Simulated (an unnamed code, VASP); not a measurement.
# One calculation of GaAs, two programs

INCAR

```
ALGO = Normal
EDIFF = 1E-7
EDIFFG = -0.002
ENCUT = 450
GGA_COMPAT = F
IBRION = 2
ISIF = 2
ISMEAR = 0
LASPH = T
LCHARG = F
LREAL = F
LWAVE = F
NELM = 120
NELMIN = 4
NSW = 60
PREC = Accurate
SIGMA = 0.01
```

Contents of KPOINTS:

```
k-points
0
Gamma
  9 9 9
```

The input POSCAR:

```
GaAs
1.0
    0.0431825150      2.8357200191      2.8357200191
    2.8357200191      0.0431825150      2.8357200191
    2.8357200191      2.8357200191      0.0431825150
Ga As
1 1
Direct
    0.0010765556      0.0010765556      0.0010765556
    0.2489234444      0.2489234444      0.2489234444
```

Input for the unnamed code:

```yaml
crystal:
  lattice:
    - [0.043182515, 2.8357200191, 2.8357200191]
    - [2.8357200191, 0.043182515, 2.8357200191]
    - [2.8357200191, 2.8357200191, 0.043182515]
  atoms:
    - { symbol: Ga, position: [0.0010765556, 0.0010765556, 0.0010765556] }
    - { symbol: As, position: [0.2489234444, 0.2489234444, 0.2489234444] }
basis:
  ecutwfc: 420
kpoints:
  mp_grid: { grid: [9, 9, 9] }
hamiltonian:
  xc: lda
scf:
  occupations: { method: gaussian, width: 0.01 }
output:
  forces: true
  stress: true
  eigenvalues: true
relax:
  adjacent_minimum: "off"
  f_tol: 0.002
  max_steps: 40
```

Change from the starting cell: strained cell.

Alike in both runs: task relaxation of the atoms; functional LDA; k mesh 9 × 9 × 9; occupations gaussian, width 0.01 eV; no spin polarisation.

```csv
,VASP,unnamed code
version,VASP 6.6.1,unnamed code
potentials or method,"VASP PAW LDA potentials, release 64 (Ga_d, As)","scalar-relativistic, plane waves, PAW"
plane-wave cutoff (eV),450,420
valence electrons in the cell,18,28
```

The unnamed code gave:

- gap on the k mesh at the Fermi level, each at its own relaxed structure (eV): 0.31

Question: Estimate VASP's values.

Answer: gap on the k mesh at the Fermi level, each at its own relaxed structure (eV): 0.36.

LDA's correlation is that of Perdew and Zunger in VASP and of Perdew and Wang (1992) in the unnamed code. VASP's potentials hold 18 valence electrons a cell and the unnamed code's 28, so a difference there can come from the potentials and not from the codes. The unnamed code's warnings: stress scf threshold loose.

Run times:

|  | unnamed code | VASP |
| --- | --- | --- |
| wall time | 3.3 s | not given |
| run on | 4 threads | 1 core |
| processor | Intel Xeon Platinum 8488C (Sapphire Rapids) | virtual AMD Turin |
| launch command | `dft run input.yaml --threads 4 --pin off --max-ram 8192MiB --backend cpu --events-out ev --progress --plain --runs-dir out` | `mpirun -np 1 vasp_std > vasp.out` |

Each run was timed once on a shared host, so it is rough. The unnamed code's time covers its whole relaxation, of 3 steps. The unnamed code was a development build. These times show the scale of the cost.
